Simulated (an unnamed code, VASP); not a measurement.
Two plane-wave programs on Eu

The input INCAR:

```
PREC = Accurate ; ENCUT = 520
EDIFF = 1E-8 ; ISMEAR = -1
SIGMA = 0.05 ; LREAL = F
LASPH = T ; NELM = 150
ALGO = Normal ; ISIF = 2
LWAVE = F ; LCHARG = F
ISPIN = 2 ; MAGMOM = 7 7
LORBIT = 11 ; LMAXMIX = 6
GGA = PE ; LEFG = T
NBANDS = 28
```

Contents of KPOINTS:

```
Automatic mesh
0
Gamma
  12 12 6
```

File POSCAR:

```
Eu
1.0
    3.9610337722      0.0000000000      0.0000000000
   -1.9805168861      3.4303558720      0.0000000000
    0.0000000000      0.0000000000      6.3543554052
Eu
2
Direct
    0.3333333333      0.6666666667      0.2500000000
    0.6666666667      0.3333333333      0.7500000000
```

Input for the unnamed code:

```yaml
crystal:
  lattice:
    - [3.9610337722, 0.0, 0.0]
    - [-1.9805168861, 3.430355872, 0.0]
    - [0.0, 0.0, 6.3543554052]
  atoms:
    - { symbol: Eu, position: [0.3333333333, 0.6666666667, 0.25], spin: 7.0 }
    - { symbol: Eu, position: [0.6666666667, 0.3333333333, 0.75], spin: 7.0 }
magnetization:
  spin_polarized: true
kpoints:
  mp_grid: { grid: [12, 12, 6] }
scf:
  occupations: { method: fermi_dirac, width: 0.05 }
hamiltonian:
  xc: pbe
  pseudopotentials: { kind: paw }
output:
  forces: true
  stress: true
  eigenvalues: true
  efg: { contact_densities: true }
```

Change from the starting cell: volume scaled by 1.03, PAW files.

Alike in both runs: task electric field gradients; functional PBE; k mesh 12 × 12 × 6; occupations fermi-dirac, width 0.05 eV; collinear spin.

|  | VASP | unnamed code |
| --- | --- | --- |
| version | VASP 6.6.1 | unnamed code |
| potentials or method | VASP PAW PBE potentials, release 64 (Eu) | PAW with the unnamed code's default frozen-core files, scalar-relativistic |
| plane-wave cutoff (eV) | 520 | 420 |
| valence electrons in the cell | 34 | 34 |

|  | VASP | unnamed code | unnamed code less VASP |
| --- | --- | --- | --- |
| pressure (GPa) | -0.6 | -0.4 | +0.27 |
| net moment per atom (μB) | 7.56 | 7.57 | +0.009 |
| size of the moment on the site where the two differ most (μB) | 6.74 | 7.20 | +0.463 |
| size of Vzz on the site where it differs most (V/Å²) | 8.3 | 9.1 | +0.81 |

Site moments also hang on the region over which each program counts them.

Spin-orbit coupling is off throughout.
